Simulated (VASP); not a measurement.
Write the native input for VASP 6.6.1 that does the following.

| Quantity | Value |
| --- | --- |
| Task | relaxation of the atoms |
| Functional | r2SCAN |
| Potentials or basis | VASP PAW PBE potentials, release 64 (In_d, As) |
| Cutoff | 520 eV |
| k mesh | 6 × 4 × 1 |
| Occupations | fermi-dirac, width 0.02 eV |
| Spin | no spin polarisation |
| Dipole correction | yes |
| Further INCAR settings | ALGO = Normal; EDIFF = 1e-06; IBRION = 2; EDIFFG = -0.01; NSW = 60 |

InAs, a slab with vacuum:

```
CELL_PARAMETERS angstrom
4.31995 0.00000 0.00000
0.00000 6.10934 0.00000
0.00000 0.00000 20.32000
ATOMIC_POSITIONS crystal
In 0.25000 0.12500 0.39370
In 0.75000 0.62500 0.50000
In 0.25000 0.12500 0.60630
As 0.75000 0.87500 0.39370
As 0.25000 0.37500 0.50000
As 0.75000 0.87500 0.60630
```

These files were run (other wordings do the same):

POSCAR

```
InAs
1.0
    4.3199525910      0.0000000000      0.0000000000
    0.0000000000      6.1093355429      0.0000000000
    0.0000000000      0.0000000000     20.3200000000
In As
3 3
Direct
    0.2500000000      0.1250000000      0.3937019540
    0.7500000000      0.6250000000      0.5000000000
    0.2500000000      0.1250000000      0.6062980460
    0.7500000000      0.8750000000      0.3937019540
    0.2500000000      0.3750000000      0.5000000000
    0.7500000000      0.8750000000      0.6062980460
```

INCAR.step1

```
SYSTEM = InAs
PREC     = Accurate       ! precision mode
ENCUT    = 520            ! plane-wave cutoff, eV
ISMEAR   = -1             ! smearing method
SIGMA    = 0.02           ! smearing width, eV
LREAL    = .False.        ! projectors in reciprocal space
LASPH    = .True.         ! aspherical terms in the spheres
NELM     = 80             ! most SCF steps
LDIPOL   = .True.       
IDIPOL   = 3            
DIPOL    = 0.5 0.5 0.500
GGA      = PE             ! functional
ALGO     = Normal         ! electronic algorithm
EDIFF    = 1E-4           ! SCF threshold, eV
LWAVE    = .True.         ! write WAVECAR
LCHARG   = .False.        ! write CHGCAR
KPAR     = 4
```

INCAR.step2

```
SYSTEM = InAs
PREC     = Accurate       ! precision mode
ENCUT    = 520            ! plane-wave cutoff, eV
EDIFF    = 1E-6           ! SCF threshold, eV
ISMEAR   = -1             ! smearing method
SIGMA    = 0.02           ! smearing width, eV
LREAL    = .False.        ! projectors in reciprocal space
LASPH    = .True.         ! aspherical terms in the spheres
NELM     = 80             ! most SCF steps
ALGO     = Normal         ! electronic algorithm
ISIF     = 2              ! what is computed and relaxed
LWAVE    = .False.        ! write WAVECAR
LCHARG   = .False.        ! write CHGCAR
LDIPOL   = .True.       
IDIPOL   = 3            
DIPOL    = 0.5 0.5 0.500
METAGGA  = R2SCAN         ! meta-GGA
LMIXTAU  = .True.       
IBRION   = 2              ! ionic algorithm
NSW      = 60             ! ionic steps
EDIFFG   = -0.01          ! ionic threshold
ISTART   = 1            
KPAR     = 4
```

KPOINTS

```
Automatic mesh
0
Gamma
  6 4 1
  0 0 0
```

Potentials or basis: VASP PAW PBE potentials, release 64 (In_d, As).

Command:

```console
$ cat potpaw_PBE.64/In_d/POTCAR potpaw_PBE.64/As/POTCAR > POTCAR
$ cp INCAR.step1 INCAR
$ mpirun -np 4 vasp_std > vasp.out
$ cp INCAR.step2 INCAR
$ mpirun -np 4 vasp_std > vasp.out
```

Results of the run:

```
Energy gained by relaxing    : 201.9 meV/atom
Ionic steps                  : 13
Largest force after relaxing : 0.004 eV/Å
Band gap on the k mesh       : 0.73 eV (least direct gap 1.15 eV)
```

Caveat: semilocal functionals underestimate gaps, and a narrow one can read as zero; the PAW data sets were made with another functional, which shifts forces and pressure a little; spin-orbit coupling is left out, which moves the levels of the heavy elements.

Run time: 53 min on 4 MPI ranks on AMD EPYC 7R43 64-Core Processor (Zen 3), on a shared host, peak memory 0.8 GiB a rank.
